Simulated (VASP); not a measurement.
# Ru (Pm-3m) in VASP: notebook

Runs on Ru. Level: PBE. Tasks: single point.

All numbers are computed with VASP 6.6.1; they aren't measurements. Logs are shortened: lines on timing, memory, paths and dates and some standing lists are left out, and cuts for length are marked.

### 1 The cell of the first run

It takes space group Pm-3m (No. 221, cubic). The conventional cell has a = 2.477 Å, b = 2.477 Å, c = 2.477 Å, α = 90.00°, β = 90.00°, γ = 90.00°. Ru (site symmetry m-3m) has 6 Ru at 2.48 Å within 3.3 Å.

This isn't the form of Ru at room conditions, which is hcp.

### 2 Single point, PBE, collinear spin, ferromagnetic start (15.20 Å³/atom)

The input, INCAR:

```
ALGO     = Normal         # electronic algorithm
EDIFF    = 1E-6           # SCF threshold, eV
ENCUT    = 500            # plane-wave cutoff, eV
GGA      = PE             # functional
GGA_COMPAT= False        
ISIF     = 2              # what is computed and relaxed
ISMEAR   = -1             # smearing method
ISPIN    = 2              # spin polarisation
LASPH    = True           # aspherical terms in the spheres
LCHARG   = False          # write CHGCAR
LMAXMIX  = 4              # l up to which the mixer works
LORBIT   = 11             # projections on sites
LREAL    = False          # projectors in reciprocal space
LWAVE    = False          # write WAVECAR
MAGMOM   = 1              # initial moments
NBANDS   = 17             # bands
NELM     = 200            # most SCF steps
PREC     = Accurate       # precision mode
SIGMA    = 0.05           # smearing width, eV
```

The input, KPOINTS:

```
k-points
0
Gamma
  14 14 14
```

The input, POSCAR:

```
Ru
1.0
    2.4770143910      0.0000000000      0.0000000000
    0.0000000000      2.4770143910      0.0000000000
    0.0000000000      0.0000000000      2.4770143910
Ru
1
Direct
    0.0000000000      0.0000000000      0.0000000000
```

Potentials or basis: VASP PAW PBE potentials, release 64 (Ru_pv).

On the command line:

```sh
$ cat potpaw_PBE.64/Ru_pv/POTCAR > POTCAR
$ mpirun -np 1 vasp_std > vasp.out
```

OUTCAR:

```text
EDIFF = 1E-6
   ENCUT = 500
   GGA = PE
   ISIF = 2
   ISMEAR = -1
   ISPIN = 2
   LASPH = True
   LORBIT = 11
   LREAL = False
   NELM = 200
   PREC = Accurate

 ion  position               nearest neighbor table
   1  0.000  0.000  0.000-

  LATTYP: Found a simple cubic cell.
 ALAT       =     2.4770143910

  Lattice vectors:

 A1 = (   2.4770143910,   0.0000000000,   0.0000000000)
 A2 = (   0.0000000000,   2.4770143910,   0.0000000000)
 A3 = (   0.0000000000,   0.0000000000,   2.4770143910)

Analysis of symmetry for initial positions (statically):
=====================================================================
 Subroutine PRICEL returns:
 Original cell was already a primitive cell.

 Routine SETGRP: Setting up the symmetry group for a
 simple cubic supercell.

 Subroutine GETGRP returns: Found 48 space group operations
 (whereof 48 operations were pure point group operations)
 out of a pool of 48 trial point group operations.

The static configuration has the point symmetry O_h .

Analysis of symmetry for dynamics (positions and initial velocities):
=====================================================================
 Subroutine PRICEL returns:
 Original cell was already a primitive cell.

 Routine SETGRP: Setting up the symmetry group for a
 simple cubic supercell.

 Subroutine GETGRP returns: Found 48 space group operations
 (whereof 48 operations were pure point group operations)
 out of a pool of 48 trial point group operations.

The dynamic configuration has the point symmetry O_h .

Analysis of structural, dynamic, and magnetic symmetry:
=====================================================================
 Subroutine PRICEL returns:
 Original cell was already a primitive cell.

 Routine SETGRP: Setting up the symmetry group for a
 simple cubic supercell.

 Subroutine GETGRP returns: Found 48 space group operations
 (whereof 48 operations were pure point group operations)
 out of a pool of 48 trial point group operations.

The overall configuration has the point symmetry O_h .

 Subroutine INISYM returns: Found 48 space group operations
 (whereof 48 operations are pure point group operations),
 and found     1 'primitive' translations

----------------------------------------------------------------------------------------

                                     Primitive cell

  volume of cell :      15.1980

  direct lattice vectors                    reciprocal lattice vectors
[... 98 lines left out ...]
   EMIN   =  10.00;   EMAX   =-10.00  energy-range for DOS
   EFERMI =   0.00;   METHOD = LEGACY
   ISMEAR =    -1;   SIGMA  =   0.05  broadening in eV -4-tet -1-fermi 0-gaus
   EFERMI_NEDOS =   21; number of points for ismear=-14 and -15
   IALGO  =     38    algorithm
   IMIX   =      4    mixing-type and parameters
     AMIX     =   0.40;   BMIX     =  1.00
     AMIX_MAG =   1.60;   BMIX_MAG =  1.00
  volume/ion in A,a.u.               =      15.20       102.56
  Fermi-wavevector in a.u.,A,eV,Ry     =   1.592902  3.010148 34.522550  2.537336
  Thomas-Fermi vector in A             =   2.691215
   LORBIT       =     11    0 simple, 1 ext, 2 COOP (PROOUT), +10 PAW based schemes
   GGA     = PE    functional components
   LHFCALC =     F    Hartree Fock is set to
   AEXX    =    0.0000 exact exchange contribution
   IVDW    =     0    specifies the selected vdW correction
   LEPSILON=     F    determine dielectric tensor
   LRPA    =     F    only Hartree local field effects (RPA)
 spin polarized calculation
  energy-cutoff  :      500.00
  volume of cell :       15.20
 maximum number of plane-waves:       402
   NGX =  9   NGY =  9   NGZ =  9

 number of electron      13.9999996 magnetization      -0.0051795

 number of electron      13.9999996 magnetization       0.0008441

 Free energy of the ion-electron system (eV)
  ---------------------------------------------------
  ext. energy  EPLUGINS =         0.00000000
  ---------------------------------------------------
  free energy    TOTEN  =        -8.08188013 eV

  energy without entropy =       -8.06915163  energy(sigma->0) =       -8.07551588

 E-fermi :  11.1619     XC(G=0): -13.2635

 val. band max:       11.1559330358   @ k =   0.5000   0.2143   0.2143
 cond. band min:      11.2108569552   @ k =   0.2857   0.2143   0.0000
 fundamental gap:      0.0549239193
 Fermi energy:        11.1619103374

 spin component 1

 k-point     1 :       0.0000    0.0000    0.0000
  band No.  band energies     occupation
      1     -31.2506      1.00000
      2     -31.2506      1.00000
      3     -31.2506      1.00000
      4       3.8002      1.00000
      5       5.5486      1.00000
      6       5.5486      1.00000
[... 459 lines left out ...]
      6       8.7847      1.00000
[... 9 lines left out ...]
     16      40.8245      0.00000
     17      41.0046      0.00000

 [... further k-points ...]

 spin component 2

 k-point     1 :       0.0000    0.0000    0.0000
  band No.  band energies     occupation
      1     -31.2499      1.00000
      2     -31.2499      1.00000
      3     -31.2499      1.00000
      4       3.8003      1.00000
      5       5.5492      1.00000
      6       5.5492      1.00000
[... 459 lines left out ...]
      6       8.7852      1.00000
[... 9 lines left out ...]
     16      40.8248      0.00000
     17      41.0026      0.00000

 [... further k-points ...]

------------------------ aborting loop because EDIFF is reached ----------------------------------------

  FORCE on cell =-STRESS in cart. coord.  units (eV):
  Direction    XX          YY          ZZ          XY          YZ          ZX
  --------------------------------------------------------------------------------------
  -------------------------------------------------------------------------------------
  Total        0.9720821      0.9720821      0.9720821     -0.0000000     -0.0000000      0.0000000
  in kB      102.4773583    102.4773583    102.4773583     -0.0000000     -0.0000000      0.0000000
  external PRESSURE =     102.4773583 kB  Pullay stress =       0.0000000 kB

 VOLUME and BASIS-vectors are now :
 -----------------------------------------------------------------------------
  energy-cutoff  :      500.00
  volume of cell :       15.20
      direct lattice vectors                 reciprocal lattice vectors
     2.477014391  0.000000000  0.000000000     0.403711825  0.000000000  0.000000000
     0.000000000  2.477014391  0.000000000     0.000000000  0.403711825  0.000000000
     0.000000000  0.000000000  2.477014391     0.000000000  0.000000000  0.403711825

 POSITION                                       TOTAL-FORCE (eV/Angst)
 -----------------------------------------------------------------------------------
      0.00000      0.00000      0.00000         0.000000      0.000000      0.000000
 -----------------------------------------------------------------------------------
    total drift:                                0.000000      0.000000      0.000000

  FREE ENERGIE OF THE ION-ELECTRON SYSTEM (eV)
  ---------------------------------------------------
  free  energy   TOTEN  =        -8.0818801313 eV

  energy  without entropy=       -8.0691516285  energy(sigma->0) =       -8.07551588

 total charge

# of ion       s       p       d       tot
------------------------------------------
    1        0.408   6.222   6.121  12.750

 magnetization (x)

# of ion       s       p       d       tot
------------------------------------------
    1        0.000   0.000   0.000   0.001
```

OSZICAR:

```text
N       E                     dE             d eps       ncg     rms          rms(c)
DAV:   1     0.113628002557E+03    0.11363E+03   -0.72907E+03  8272   0.802E+02
DAV:   2    -0.658824591183E+01   -0.12022E+03   -0.11420E+03  9132   0.270E+02
DAV:   3    -0.836393809719E+01   -0.17757E+01   -0.17681E+01  9234   0.350E+01
DAV:   4    -0.836919682789E+01   -0.52587E-02   -0.52584E-02  9071   0.197E+00
DAV:   5    -0.836922792388E+01   -0.31096E-04   -0.31096E-04  9233   0.137E-01    0.114E+01
DAV:   6    -0.809238692463E+01    0.27684E+00   -0.39791E-01  8861   0.749E+00    0.387E+00
DAV:   7    -0.808139257997E+01    0.10994E-01   -0.36907E-02  8912   0.186E+00    0.151E+00
DAV:   8    -0.808186656906E+01   -0.47399E-03   -0.28199E-03  8615   0.542E-01    0.808E-01
DAV:   9    -0.808173774149E+01    0.12883E-03   -0.71584E-04  8738   0.262E-01    0.137E-01
DAV:  10    -0.808187089467E+01   -0.13315E-03   -0.92611E-05  8729   0.934E-02    0.450E-02
DAV:  11    -0.808187929476E+01   -0.84001E-05   -0.57140E-06  8699   0.211E-02    0.190E-02
DAV:  12    -0.808188013134E+01   -0.83658E-06   -0.24270E-06  8284   0.125E-02
   1 F= -.80818801E+01 E0= -.80755159E+01  d E =-.127285E-01  mag=     0.0006
```

stdout:

```text
POSCAR found type information on POSCAR Ru
 POSCAR found :  1 types and       1 ions
 scaLAPACK will be used
 LDA part: xc-table for (Slater+PW92), standard interpolation
 POSCAR, INCAR and KPOINTS ok, starting setup
 FFT: planning ... GRIDC
 FFT: planning ... GRID_SOFT
 FFT: planning ... GRID
 WAVECAR not read
 entering main loop
```

It took 32 s on 1 thread of Intel Xeon (Emerald Rapids), shared host; peak memory 0.15 GiB.

Results:

```yaml
Free_energy: -8.0819 eV
Pressure: 10.2 GPa
Band_gap_on_the_k_mesh: zero (filled and empty bands overlap)
Net_moment: 0.00 μB per cell
Valence_electrons_inside_the_program's_atomic_spheres: Ru 12.75
```

Levels at points of the mesh, in eV from the Fermi level:
Spin up:
```
           k point  band 3  band 4  band 5  band 6  band 7  band 8  band 9  band 10  band 11  band 12
(0.00, 0.00, 0.00)  -42.41   -7.36   -5.61   -5.61    1.73    1.73    1.73    10.91    16.96    16.96
(0.50, 0.00, 0.00)  -42.31   -4.82   -4.61   -1.05   -1.05   -0.30    2.01     7.73    10.91    16.47
(0.50, 0.50, 0.00)  -42.20   -6.42   -3.75   -0.50   -0.50    3.75    5.83     5.83    10.91    14.15
(0.50, 0.50, 0.50)  -43.29   -4.98   -4.98   -4.98    3.94    3.94    9.06    10.91    13.12    13.12
```
Spin down:
```
           k point  band 3  band 4  band 5  band 6  band 7  band 8  band 9  band 10  band 11  band 12
(0.00, 0.00, 0.00)  -42.41   -7.36   -5.61   -5.61    1.73    1.73    1.73    10.91    16.96    16.96
(0.50, 0.00, 0.00)  -42.30   -4.82   -4.61   -1.05   -1.05   -0.30    2.01     7.73    10.91    16.47
(0.50, 0.50, 0.00)  -42.20   -6.42   -3.75   -0.50   -0.50    3.75    5.83     5.83    10.91    14.15
(0.50, 0.50, 0.50)  -43.29   -4.98   -4.98   -4.98    3.94    3.94    9.06    10.91    13.12    13.12
```

Caveat: the cell stands under pressure; an empty level that is flat over the whole mesh can mark a ghost state of the potentials, or a narrow d or f band.

### 3 Single point, PBE, collinear spin, ferromagnetic start (14.56 Å³/atom)

This run uses another cell than the first one, of 14.56 Å³/atom.

The input, INCAR:

```
PREC = Accurate
ENCUT = 500
EDIFF = 1E-6
ISMEAR = -1
SIGMA = 0.05
LREAL = F
LASPH = T
NELM = 200
ALGO = Normal
ISIF = 2
LWAVE = F
LCHARG = F
ISPIN = 2
MAGMOM = 1
LORBIT = 11
LMAXMIX = 4
GGA = PE
NBANDS = 17
GGA_COMPAT = F
```

The input, KPOINTS:

```
regular mesh
0
Gamma
  14 14 14
```

The input, POSCAR:

```
Ru
1.0
    2.4421222166      0.0000000000      0.0000000000
    0.0000000000      2.4421222166      0.0000000000
    0.0000000000      0.0000000000      2.4421222166
Ru
1
Direct
    0.0000000000      0.0000000000      0.0000000000
```

Potentials or basis: VASP PAW PBE potentials, release 64 (Ru_pv).

On the command line:

```sh
$ cat potpaw_PBE.64/Ru_pv/POTCAR > POTCAR
$ mpirun -np 1 vasp_std > vasp.out
```

Wall time 36 s (1 thread of Intel Xeon (Emerald Rapids), shared host); peak memory 0.15 GiB.

It converged, with:

```yaml
Free_energy: -8.0169 eV
Pressure: 22.8 GPa
Band_gap_on_the_k_mesh: zero (filled and empty bands overlap)
Net_moment: 0.00 μB per cell
Valence_electrons_inside_the_program's_atomic_spheres: Ru 12.84
```

Levels at points of the mesh, in eV from the Fermi level:
Spin up:
```csv
k point,band 4,band 5,band 6,band 7,band 8,band 9,band 10,band 11
"(0.00, 0.00, 0.00)",-7.62,-5.95,-5.95,1.85,1.85,1.85,10.87,17.29
"(0.50, 0.00, 0.00)",-5.10,-4.80,-1.13,-1.13,-0.37,2.15,8.16,10.87
"(0.50, 0.50, 0.00)",-6.84,-3.94,-0.54,-0.54,4.01,5.99,5.99,10.87
"(0.50, 0.50, 0.50)",-5.32,-5.32,-5.32,4.21,4.21,8.91,10.87,13.65
```
Spin down:
| k point | band 4 | band 5 | band 6 | band 7 | band 8 | band 9 | band 10 | band 11 |
| --- | --- | --- | --- | --- | --- | --- | --- | --- |
| (0.00, 0.00, 0.00) | -7.62 | -5.95 | -5.95 | 1.86 | 1.86 | 1.86 | 10.87 | 17.29 |
| (0.50, 0.00, 0.00) | -5.10 | -4.80 | -1.13 | -1.13 | -0.37 | 2.15 | 8.16 | 10.87 |
| (0.50, 0.50, 0.00) | -6.84 | -3.94 | -0.54 | -0.54 | 4.01 | 5.99 | 5.99 | 10.87 |
| (0.50, 0.50, 0.50) | -5.32 | -5.32 | -5.32 | 4.21 | 4.21 | 8.91 | 10.87 | 13.65 |

Caveat: the cell stands under pressure.

The gap in the log of VASP goes by the Fermi energy; the results here count the filled bands.